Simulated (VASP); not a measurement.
WC: single point with PBEsol

The system is WC.

```
W C
1.0
     2.89867    0.00000    0.00000
    -1.44934    2.51032    0.00000
     0.00000    0.00000    2.82740
W C
1 1
Direct
  0.00000 0.00000 0.00000
  0.33333 0.66667 0.50000
```

| Property | Result |
| --- | --- |
| Program | VASP 6.6.1 |
| Task | single point |
| Functional | PBEsol |
| Potentials or basis | VASP PAW PBE potentials, release 64 (W_sv, C) |
| Cutoff | 520 eV |
| k mesh | 18 × 18 × 18 |
| Occupations | gaussian, width 0.1 eV |
| Spin | no spin polarisation |
| Dipole correction | no |
| Further INCAR settings | ALGO = Normal; EDIFF = 1e-06; NBANDS = 16 |

```yaml
Pressure: 1.3 GPa
Band_gap_on_the_k_mesh: zero (bands 9 and 10 overlap by 1.28 eV)
```

Stress tensor (GPa, compression positive):
```
1.15 0.00 0.00
0.00 1.15 0.00
0.00 0.00 1.50
```

Levels at points of the mesh, in eV from the Fermi level:
| k point | band 5 | band 6 | band 7 | band 8 | band 9 | band 10 | band 11 | band 12 | band 13 | band 14 |
| --- | --- | --- | --- | --- | --- | --- | --- | --- | --- | --- |
| (0.00, 0.00, 0.00) | -14.49 | -4.38 | -3.37 | -3.37 | 0.13 | 3.27 | 3.27 | 5.71 | 5.71 | 6.46 |
| (0.50, 0.00, 0.00) | -11.09 | -7.08 | -3.65 | -3.63 | -0.44 | 2.36 | 4.58 | 4.96 | 6.93 | 9.75 |
| (0.00, 0.00, 0.50) | -10.36 | -8.73 | -2.03 | -2.03 | -0.61 | -0.61 | 3.74 | 4.55 | 4.55 | 10.02 |
| (0.50, 0.00, 0.50) | -11.31 | -6.52 | -4.36 | -4.20 | 0.31 | 4.49 | 5.39 | 6.74 | 9.31 | 10.24 |

Wall time 47 s on 1 thread of Intel(R) Xeon(R) Platinum 8488C (Sapphire Rapids) (shared host), peak memory 0.24 GiB.

Caveat: the PAW data sets were made with another functional, which shifts forces and pressure a little; spin-orbit coupling is left out, which moves the levels of the heavy elements.
